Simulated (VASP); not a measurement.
Here is a VASP 6.6.1 calculation.

The input INCAR:

```
  ALGO = Normal
  EDIFF = 1E-6
  EDIFFG = -0.01
  ENCUT = 600
  GGA = PE
  IBRION = 2
  ISIF = 3
  ISMEAR = 0
  LASPH = True
  LCHARG = False
  LREAL = False
  LWAVE = False
  NELM = 100
  NSW = 100
  PREC = Accurate
  SIGMA = 0.1
```

The input KPOINTS:

```
k-points
0
Gamma
  6 6 10
```

The input POSCAR:

```
Be2I3
1.0
    6.5794858913      0.0000000000      0.0000000000
   -3.2897429457      5.6980019257      0.0000000000
    0.0000000000      0.0000000000      4.3305938864
Be I
2 3
Direct
    0.0000000000      0.0000000000      0.7493667110
    0.0000000000      0.0000000000      0.2506332890
    0.5000000000      0.0000000000      0.0000000000
    0.0000000000      0.5000000000      0.0000000000
    0.5000000000      0.5000000000      0.0000000000
```

Potentials or basis: VASP PAW PBE potentials, release 64 (Be, I).

Run with:

```console
$ cat potpaw_PBE.64/Be/POTCAR potpaw_PBE.64/I/POTCAR > POTCAR
$ mpirun -np 1 vasp_std > vasp.out
```

Task: What does it give for the band gap on the k mesh?

Result: Zero (an odd number of electrons rules out a gap without spin polarisation).

Task: Predict the relaxed volume.

Result: 32.80 Å³/atom.

Forces in eV/Å, atoms in the order of the input:
```
Be   0.000  0.000  0.006
Be   0.000  0.000 -0.006
I    0.000  0.000  0.000
I    0.000  0.000  0.000
I    0.000  0.000  0.000
```

Caveat: spin-orbit coupling is left out, which moves the levels of the heavy elements; an odd number of electrons without spin polarisation forces a metal; a magnetic or distorted state may lie lower.

The PBE cell relaxation behind this (5 atoms in its input) needed 1.9 min (wall time) on one MPI rank of Intel Xeon 6975P-C (Granite Rapids). The host was shared with other jobs, which can slow a run.
